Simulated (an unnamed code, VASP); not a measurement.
**Sr3Ta2O: VASP beside the unnamed code**

INCAR

```
PREC     = Accurate       # precision mode
ENCUT    = 600            # plane-wave cutoff, eV
EDIFF    = 1E-6           # SCF threshold, eV
ISMEAR   = 0              # smearing method
SIGMA    = 0.1            # smearing width, eV
LREAL    = F              # projectors in reciprocal space
LASPH    = T              # aspherical terms in the spheres
NELM     = 100            # most SCF steps
ALGO     = Normal         # electronic algorithm
ISIF     = 3              # what is computed and relaxed
LWAVE    = F              # write WAVECAR
LCHARG   = F              # write CHGCAR
GGA      = PE             # functional
IBRION   = 2              # ionic algorithm
NSW      = 90             # ionic steps
EDIFFG   = -0.04          # ionic threshold
```

File KPOINTS:

```
Automatic mesh
0
Gamma
  3 3 4
```

Contents of POSCAR:

```
Sr3Ta2O
1.0
    5.8230094900      0.0000000000      0.0000000000
   -2.9115047400      5.0428741400      0.0000000000
    0.0000000000      0.0000000000      5.5259330500
Sr Ta O
3 2 1
Direct
    0.5000000000      0.0000000000      0.0000000000
    0.0000000000      0.5000000000      0.0000000000
    0.5000000000      0.5000000000      0.0000000000
    0.0000000000      0.0000000000      0.7915370300
    0.0000000000      0.0000000000      0.2084629700
    0.0000000000      0.0000000000      0.5000000000
```

Input for the unnamed code:

```yaml
crystal:
  lattice:
    - [5.82300949, 0.0, 0.0]
    - [-2.91150474, 5.04287414, 0.0]
    - [0.0, 0.0, 5.52593305]
  atoms:
    - { symbol: Sr, position: [0.5, 0.0, 0.0] }
    - { symbol: Sr, position: [0.0, 0.5, 0.0] }
    - { symbol: Sr, position: [0.5, 0.5, 0.0] }
    - { symbol: Ta, position: [0.0, 0.0, 0.79153703] }
    - { symbol: Ta, position: [0.0, 0.0, 0.20846297] }
    - { symbol: O, position: [0.0, 0.0, 0.5] }
basis:
  ecutwfc: 420
kpoints:
  mp_grid: { grid: [3, 3, 4] }
hamiltonian:
  xc: pbe
scf:
  occupations: { method: gaussian, width: 0.1 }
  lower_state_search: "off"
output:
  forces: true
  stress: true
  eigenvalues: true
relax:
  adjacent_minimum: "off"
  f_tol: 0.04
  max_steps: 70
  cell: { stress_tol: 0.4 }
```

Alike in both runs: task relaxation of cell and atoms; functional PBE; k mesh 3 × 3 × 4; occupations gaussian, width 0.1 eV; no spin polarisation.

```csv
,VASP,unnamed code
version,VASP 6.6.1,unnamed code
potentials or method,"VASP PAW PBE potentials, release 64 (Sr_sv, Ta_pv, O), cutoff 600 eV","scalar-relativistic, plane waves, PAW"
valence electrons in the cell,58,62
```

The unnamed code gave:

| Item | Value |
| --- | --- |
| gap on the k mesh at the Fermi level, each at its own relaxed structure (eV) | none |
| relaxed volume (Å³/atom) | 47.18 |
| relaxed cell length with the largest relative difference (Å) | 7.233 |

**Question.** Which values does VASP return?

**Answer.** gap on the k mesh at the Fermi level, each at its own relaxed structure (eV): none; relaxed volume (Å³/atom): 46.24; relaxed cell length with the largest relative difference (Å): 7.158.

A gap of «none» marks a metal or a gap that the smearing closes. VASP's potentials hold 58 valence electrons a cell and the unnamed code's 62, so a difference there can come from the potentials and not from the codes.

The k mesh is coarse, so the values compare programs but aren't converged. Spin-orbit coupling is off throughout. Noted on VASP's run: the volume moved by over 15 %.

Run times:

- unnamed code: 47 s of wall time on 1 thread of an Intel Xeon Platinum 8375C (Ice Lake), started by `dft run input.yaml --threads 1 --pin off --max-ram 2560MiB --backend cpu --events-out ev --progress --plain --runs-dir out`.

Each run was timed once on a shared host, so it is rough. The unnamed code's time covers its whole relaxation, of 11 steps. The unnamed code was a development build.
